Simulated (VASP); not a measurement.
A run of VASP 6.6.1 is set up as follows.

The input INCAR:

```
SYSTEM = Tb4S
PREC     = Accurate       ! precision mode
ENCUT    = 500            ! plane-wave cutoff, eV
EDIFF    = 1E-7           ! SCF threshold, eV
ISMEAR   = 0              ! smearing method
SIGMA    = 0.1            ! smearing width, eV
LREAL    = .False.        ! projectors in reciprocal space
LASPH    = .True.         ! aspherical terms in the spheres
NELM     = 200            ! most SCF steps
ALGO     = Normal         ! electronic algorithm
ISIF     = 3              ! what is computed and relaxed
LWAVE    = .False.        ! write WAVECAR
LCHARG   = .False.        ! write CHGCAR
GGA      = PE             ! functional
IBRION   = 2              ! ionic algorithm
NSW      = 100            ! ionic steps
EDIFFG   = -0.01          ! ionic threshold
GGA_COMPAT= .False.      
NELMIN   = 4            
LMAXMIX  = 6              ! l up to which the mixer works
```

KPOINTS

```
regular mesh
0
Gamma
  8 8 8
  0 0 0
```

The input POSCAR:

```
Tb4S
1.0
   -3.2979452861      3.2979452861      3.2979452861
    3.2979452861     -3.2979452861      3.2979452861
    3.2979452861      3.2979452861     -3.2979452861
Tb S
4 1
Direct
    0.0000000000      0.0000000000      0.5000000000
    0.5000000000      0.0000000000      0.0000000000
    0.0000000000      0.5000000000      0.0000000000
    0.5000000000      0.5000000000      0.5000000000
    0.0000000000      0.0000000000      0.0000000000
```

Potentials or basis: VASP PAW PBE potentials, release 64 (Tb_3, S), 4f in core.

Command:

```sh
$ cat potpaw_PBE.64/Tb_3/POTCAR potpaw_PBE.64/S/POTCAR > POTCAR
$ mpirun -np 1 vasp_std > vasp.out
```

(1) What does it give for the relaxed volume?

(2) Estimate the space group after relaxing (to 0.1 Å).

## Answers

(1) 28.87 Å³/atom.

(2) Im-3m (No. 229).

Caveat: the run has no spin polarisation.

Run time: the PBE cell relaxation behind this (5 atoms in its input) took 3.6 min of wall time on one MPI rank of Intel Xeon Platinum 8375C (Ice Lake). The host was shared, so the time is rough.
